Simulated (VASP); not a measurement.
# AlN in VASP: notebook

AlN is run at these levels: PBE+D3(BJ); tasks: single point.

Program: VASP 6.6.1. These are calculated values, not measurements. Logs are shortened: lines on timing, memory, paths and dates and some standing lists are left out, and cuts for length are marked.

**1. The cell of the first run**

The cell holds a slab with vacuum, 4 atoms: a = 3.121 Å, b = 3.121 Å, c = 17.500 Å, α = 90.00°, β = 90.00°, γ = 120.00°.

**2. Single point, PBE+D3(BJ) (layers slid over each other)**

File INCAR:

```
ALGO = Normal
DIPOL = 0.5 0.5 0.365
EDIFF = 1E-6
ENCUT = 520
GGA = PE
GGA_COMPAT = F
IDIPOL = 3
ISIF = 2
ISMEAR = 0
IVDW = 12
LASPH = T
LCHARG = F
LDIPOL = T
LREAL = F
LWAVE = F
NBANDS = 16
NELM = 120
NELMDL = -8
PREC = Accurate
SIGMA = 0.05
```

File KPOINTS:

```
k-points
0
Gamma
  9 9 1
```

File POSCAR:

```
AlN
1.0
    3.1210849907      0.0000000000      0.0000000000
   -1.5605424954      2.7029388893      0.0000000000
    0.0000000000      0.0000000000     17.5000000000
Al N
2 2
Direct
    0.3333333333      0.6666666667      0.2571428571
    0.6666666667      0.3333333333      0.4725714286
    0.6666666667      0.3333333333      0.2571428571
    0.3333333333      0.6666666667      0.4725714286
```

Potentials or basis: VASP PAW PBE potentials, release 64 (Al, N).

Launch:

```bash
> cat potpaw_PBE.64/Al/POTCAR potpaw_PBE.64/N/POTCAR > POTCAR
> mpirun -np 1 vasp_std > vasp.out
```

OUTCAR:

```text
EDIFF = 1E-6
   ENCUT = 520
   GGA = PE
   ISIF = 2
   ISMEAR = 0
   IVDW = 12
   LASPH = T
   LREAL = F
   NELM = 120
   NELMDL = -8
   PREC = Accurate
 IVDW          = 12

 ion  position               nearest neighbor table
   1  0.333  0.667  0.257-   3 1.80   3 1.80   3 1.80
   2  0.667  0.333  0.473-   4 1.80   4 1.80   4 1.80
   3  0.667  0.333  0.257-   1 1.80   1 1.80   1 1.80
   4  0.333  0.667  0.473-   2 1.80   2 1.80   2 1.80

  LATTYP: Found a hexagonal cell.
 ALAT       =     3.1210849907
 C/A-ratio  =     5.6070244970

  Lattice vectors:

 A1 = (   3.1210849907,   0.0000000000,   0.0000000000)
 A2 = (  -1.5605424954,   2.7029388893,   0.0000000000)
 A3 = (   0.0000000000,   0.0000000000,  17.5000000000)

Analysis of symmetry for initial positions (statically):
=====================================================================
 Subroutine PRICEL returns:
 Original cell was already a primitive cell.

 Routine SETGRP: Setting up the symmetry group for a
 hexagonal supercell.

 Subroutine GETGRP returns: Found 12 space group operations
 (whereof  6 operations were pure point group operations)
 out of a pool of 24 trial point group operations.

The static configuration has the point symmetry C_3v.
 The point group associated with its full space group is D_3d.

Analysis of symmetry for dynamics (positions and initial velocities):
=====================================================================
 Subroutine PRICEL returns:
 Original cell was already a primitive cell.

 Routine SETGRP: Setting up the symmetry group for a
 hexagonal supercell.

 Subroutine GETGRP returns: Found 12 space group operations
 (whereof  6 operations were pure point group operations)
 out of a pool of 24 trial point group operations.

The dynamic configuration has the point symmetry C_3v.
 The point group associated with its full space group is D_3d.

 Subroutine INISYM returns: Found 12 space group operations
 (whereof  6 operations are pure point group operations),
 and found     1 'primitive' translations

----------------------------------------------------------------------------------------

                                     Primitive cell

  volume of cell :     147.6318

  direct lattice vectors                    reciprocal lattice vectors
     3.121084991  0.000000000  0.000000000     0.320401400  0.184983834  0.000000000
    -1.560542495  2.702938889  0.000000000     0.000000000  0.369967669  0.000000000
     0.000000000  0.000000000 17.500000000     0.000000000  0.000000000  0.057142857

  length of vectors
     3.121084991  3.121084991 17.500000000     0.369967669  0.369967669  0.057142857

  position of ions in fractional coordinates (direct lattice)
     0.333333333  0.666666667  0.257142857
     0.666666667  0.333333333  0.472571429
     0.666666667  0.333333333  0.257142857
     0.333333333  0.666666667  0.472571429

  ion indices of the primitive-cell ions
   primitive index   ion index
                 1           1
                 2           2
                 3           3
                 4           4

----------------------------------------------------------------------------------------

 KPOINTS: k-points

Automatic generation of k-mesh.
 Grid dimensions read from file:
 generate k-points for:    9    9    1

 Generating k-lattice:

  Cartesian coordinates                     Fractional coordinates (reciprocal lattice)
     0.035600156  0.020553759  0.000000000     0.111111111  0.000000000  0.000000000
     0.000000000  0.041107519  0.000000000     0.000000000  0.111111111  0.000000000
     0.000000000  0.000000000  0.057142857     0.000000000  0.000000000  1.000000000

  Length of vectors
     0.041107519  0.041107519  0.057142857

  Shift w.r.t. Gamma in fractional coordinates (k-lattice)
     0.000000000  0.000000000  0.000000000

 Subroutine IBZKPT returns following result:
 ===========================================

 Found     12 irreducible k-points:

 Following reciprocal coordinates:
            Coordinates               Weight
  0.000000  0.000000  0.000000      1.000000
  0.111111 -0.000000  0.000000      6.000000
  0.222222  0.000000  0.000000      6.000000
  0.333333  0.000000  0.000000      6.000000
  0.444444  0.000000  0.000000      6.000000
  0.111111  0.111111  0.000000      6.000000
  0.222222  0.111111  0.000000     12.000000
  0.333333  0.111111  0.000000     12.000000
  0.444444  0.111111  0.000000      6.000000
  0.222222  0.222222  0.000000      6.000000
  0.333333  0.222222  0.000000     12.000000
  0.333333  0.333333  0.000000      2.000000
   k-points           NKPTS =     12   k-points in BZ     NKDIM =     12   number of bands    NBANDS=     16
   number of dos      NEDOS =    301   number of ions     NIONS =      4
   total plane-waves  NPLWV =  80640
   dimension x,y,z NGX =    24 NGY =   24 NGZ =  140
   dimension x,y,z NGXF=    48 NGYF=   48 NGZF=  280
   ions per type =               2   2
   NGX,Y,Z   is equivalent  to a cutoff of  12.78, 12.78, 13.30 a.u.
   NGXF,Y,Z  is equivalent  to a cutoff of  25.57, 25.57, 26.60 a.u.
 SYSTEM =  unknown system
   PREC   = accura    normal or accurate (medium, high low for compatibility)
   ISTART =      0    job   : 0-new  1-cont  2-samecut
   ICHARG =      2    charge: 1-file 2-atom 10-const
   ISPIN  =      1    spin polarized calculation?
   LNONCOLLINEAR =      F non collinear calculations
   LSORBIT =      F    spin-orbit coupling
   LASPH  =      T    aspherical Exc in radial PAW
   ENCUT  =  520.0 eV  38.22 Ry    6.18 a.u.   5.80  5.80 32.54*2*pi/ulx,y,z
   NELM   =    120;   NELMIN=  2; NELMDL= -8     # of ELM steps
   EDIFF  = 0.1E-05   stopping-criterion for ELM
   LREAL  =      F    real-space projection
   EDIFFG = 0.1E-04   stopping-criterion for IOM
   NSW    =      0    number of steps for IOM
   IBRION =     -1    ionic relax: 0-MD 1-quasi-New 2-CG
   NFREE  =      0    steps in history (QN), initial steepest desc. (CG)
   ISIF   =      2    stress and relaxation
   ISYM   =      2    0-nonsym 1-usesym 2-fastsym
   POTIM  = 0.5000    time-step for ionic-motion
   TEBEG  =    0.0;   TEEND  =   0.0 temperature during run
   PSTRESS=    0.0 pullay stress
   NELECT =      16.0000    total number of electrons
   NUPDOWN=      -1.0000    fix difference up-down
   EMIN   =  10.00;   EMAX   =-10.00  energy-range for DOS
   EFERMI =   0.00;   METHOD = LEGACY
   ISMEAR =     0;   SIGMA  =   0.05  broadening in eV -4-tet -1-fermi 0-gaus
   EFERMI_NEDOS =   21; number of points for ismear=-14 and -15
   IALGO  =     38    algorithm
   IMIX   =      4    mixing-type and parameters
     AMIX     =   0.40;   BMIX     =  1.00
     AMIX_MAG =   1.60;   BMIX_MAG =  1.00
  volume/ion in A,a.u.               =      36.91       249.07
  Fermi-wavevector in a.u.,A,eV,Ry     =   0.780527  1.474983  8.288984  0.609223
  Thomas-Fermi vector in A             =   1.883857
   LORBIT       =      0    0 simple, 1 ext, 2 COOP (PROOUT), +10 PAW based schemes
   GGA     = PE    functional components
   LHFCALC =     F    Hartree Fock is set to
   AEXX    =    0.0000 exact exchange contribution
   IVDW    =    12    specifies the selected vdW correction
   LEPSILON=     F    determine dielectric tensor
   LRPA    =     F    only Hartree local field effects (RPA)
 non-spin polarized calculation
 Gauss-broadening in eV      SIGMA  =   0.05
  energy-cutoff  :      520.00
  volume of cell :      147.63
 maximum number of plane-waves:      4006
 NGX is ok and might be reduce to    24
   NGX = 11   NGY = 11   NGZ = 65

 dipolmoment           0.000000      0.000000      0.000060 electrons x Angstroem

 number of electron      15.9999998 magnetization

 dipolmoment           0.000000      0.000000     -0.000001 electrons x Angstroem

 Free energy of the ion-electron system (eV)
  ---------------------------------------------------
  ext. energy  EPLUGINS =         0.00000000
  ---------------------------------------------------
  free energy    TOTEN  =       -27.81333682 eV

  energy without entropy =      -27.81333682  energy(sigma->0) =      -27.81333682

 E-fermi :  -1.9021     XC(G=0):  -4.2577

 val. band max:       -2.1431907319   @ k =   0.3333   0.3333   0.0000
 cond. band min:       0.4787637528   @ k =   0.0000   0.0000   0.0000
 fundamental gap:      2.6219544847
 Fermi energy:        -1.9021414390

 k-point     1 :       0.0000    0.0000    0.0000
  band No.  band energies     occupation
      1     -15.8494      2.00000
      2     -15.7599      2.00000
      3      -4.8837      2.00000
      4      -3.8946      2.00000
      5      -2.8210      2.00000
      6      -2.8210      2.00000
[... 8 lines left out ...]
     15       6.1150      0.00000
     16       8.1159      0.00000

 k-point     2 :       0.1111   -0.0000    0.0000
  band No.  band energies     occupation
      1     -15.7158      2.00000
      2     -15.6296      2.00000
      3      -4.7090      2.00000
      4      -3.7739      2.00000
      5      -3.4588      2.00000
      6      -3.4037      2.00000
[... 8 lines left out ...]
     15       6.2440      0.00000
     16       8.2053      0.00000

 k-point     3 :       0.2222    0.0000    0.0000
  band No.  band energies     occupation
      1     -15.3483      2.00000
      2     -15.2724      2.00000
      3      -4.8096      2.00000
      4      -4.7473      2.00000
      5      -4.1531      2.00000
      6      -3.2920      2.00000
[... 8 lines left out ...]
     15       6.5788      0.00000
     16       7.4291      0.00000

 k-point     4 :       0.3333    0.0000    0.0000
  band No.  band energies     occupation
      1     -14.8615      2.00000
      2     -14.8046      2.00000
      3      -6.0646      2.00000
      4      -6.0066      2.00000
      5      -3.4232      2.00000
      6      -3.4018      2.00000
[... 8 lines left out ...]
     15       6.4662      0.00000
     16       7.1746      0.00000

 k-point     5 :       0.4444    0.0000    0.0000
  band No.  band energies     occupation
      1     -14.4829      2.00000
      2     -14.4512      2.00000
      3      -6.8661      2.00000
      4      -6.8011      2.00000
      5      -3.5510      2.00000
      6      -3.5084      2.00000
[... 8 lines left out ...]
     15       7.1452      0.00000
     16       7.7378      0.00000

 k-point     6 :       0.1111    0.1111    0.0000
  band No.  band energies     occupation
      1     -15.4648      2.00000
      2     -15.3853      2.00000
      3      -4.4852      2.00000
      4      -4.3343      2.00000
      5      -4.2218      2.00000
      6      -3.4204      2.00000
[... 8 lines left out ...]
     15       6.5206      0.00000
     16       7.7155      0.00000

 k-point     7 :       0.2222    0.1111    0.0000
  band No.  band energies     occupation
      1     -15.0331      2.00000
      2     -14.9683      2.00000
      3      -5.5104      2.00000
      4      -5.4575      2.00000
      5      -3.7016      2.00000
      6      -3.5694      2.00000
[... 8 lines left out ...]
     15       6.8571      0.00000
     16       7.0584      0.00000

 k-point     8 :       0.3333    0.1111    0.0000
  band No.  band energies     occupation
      1     -14.5861      2.00000
      2     -14.5444      2.00000
      3      -6.4624      2.00000
      4      -6.4035      2.00000
      5      -3.9014      2.00000
      6      -3.8590      2.00000
[... 8 lines left out ...]
     15       6.7146      0.00000
     16       7.5304      0.00000

 k-point     9 :       0.4444    0.1111    0.0000
  band No.  band energies     occupation
      1     -14.3823      2.00000
      2     -14.3595      2.00000
      3      -6.8448      2.00000
      4      -6.7807      2.00000
      5      -4.0242      2.00000
      6      -3.9781      2.00000
[... 8 lines left out ...]
     15       7.4532      0.00000
     16       7.8830      0.00000

 k-point    10 :       0.2222    0.2222    0.0000
  band No.  band energies     occupation
      1     -14.6299      2.00000
      2     -14.5842      2.00000
      3      -6.0947      2.00000
      4      -6.0459      2.00000
      5      -4.3295      2.00000
      6      -4.2875      2.00000
[... 8 lines left out ...]
     15       6.8001      0.00000
     16       7.1810      0.00000

 k-point    11 :       0.3333    0.2222    0.0000
  band No.  band energies     occupation
      1     -14.3296      2.00000
      2     -14.3081      2.00000
      3      -6.4183      2.00000
      4      -6.3648      2.00000
      5      -4.8990      2.00000
      6      -4.8438      2.00000
[... 8 lines left out ...]
     15       6.8405      0.00000
     16       7.9429      0.00000

 k-point    12 :       0.3333    0.3333    0.0000
  band No.  band energies     occupation
      1     -14.2189      2.00000
      2     -14.2189      2.00000
      3      -5.9386      2.00000
      4      -5.9386      2.00000
      5      -5.7720      2.00000
      6      -5.6594      2.00000
[... 8 lines left out ...]
     15       6.9116      0.00000
     16       8.4675      0.00000

------------------------ aborting loop because EDIFF is reached ----------------------------------------

 vacuum level on the upper side and lower side of the slab       (xc-potential included)        -0.182        -0.181

 Edisp (eV)   -0.51393

 E8    (eV) :    -0.2065

  FORCE on cell =-STRESS in cart. coord.  units (eV):
  Direction    XX          YY          ZZ          XY          YZ          ZX
  --------------------------------------------------------------------------------------
  -------------------------------------------------------------------------------------
  Total       0.05691     0.05691    -0.89034    -0.00000     0.00000    -0.00000
  in kB       0.61758     0.61758    -9.66246    -0.00000     0.00000    -0.00000
  external pressure =       -2.81 kB  Pullay stress =        0.00 kB

 VOLUME and BASIS-vectors are now :
 -----------------------------------------------------------------------------
  energy-cutoff  :      520.00
  volume of cell :      147.63
      direct lattice vectors                 reciprocal lattice vectors
     3.121084991  0.000000000  0.000000000     0.320401400  0.184983834  0.000000000
    -1.560542495  2.702938889  0.000000000     0.000000000  0.369967669  0.000000000
     0.000000000  0.000000000 17.500000000     0.000000000  0.000000000  0.057142857

 POSITION                                       TOTAL-FORCE (eV/Angst)
 -----------------------------------------------------------------------------------
     -0.00000      1.80196      4.50000        -0.000000      0.000000      0.235243
      1.56054      0.90098      8.27000         0.000000     -0.000000     -0.235243
      1.56054      0.90098      4.50000         0.000000     -0.000000     -0.007179
     -0.00000      1.80196      8.27000         0.000000      0.000000      0.007179
 -----------------------------------------------------------------------------------
    total drift:                               -0.000000     -0.000000     -0.000016

  FREE ENERGIE OF THE ION-ELECTRON SYSTEM (eV)
  ---------------------------------------------------
  free  energy   TOTEN  =       -28.3272711166 eV

  energy  without entropy=      -28.3272711166  energy(sigma->0) =      -28.32727112

 vacuum level on the upper side and lower side of the slab         3.079         3.079
```

It took 48 s on 1 thread of Intel Xeon 8481C, shared host; peak memory 0.27 GiB.

Results:

- Free energy: -28.3273 eV
- Largest force: 0.235 eV/Å
- Band gap on the k mesh: 2.62 eV (least direct gap 3.28 eV)
- Dispersion energy per atom: -0.128 eV

Forces in eV/Å, atoms in the order of the input:
```
Al   0.000  0.000  0.235
Al   0.000  0.000 -0.235
N    0.000  0.000 -0.007
N    0.000  0.000  0.007
```

Caveat: the cell differs from its parent crystal (layers slid over each other).

(Continued in part 2 of 2.)
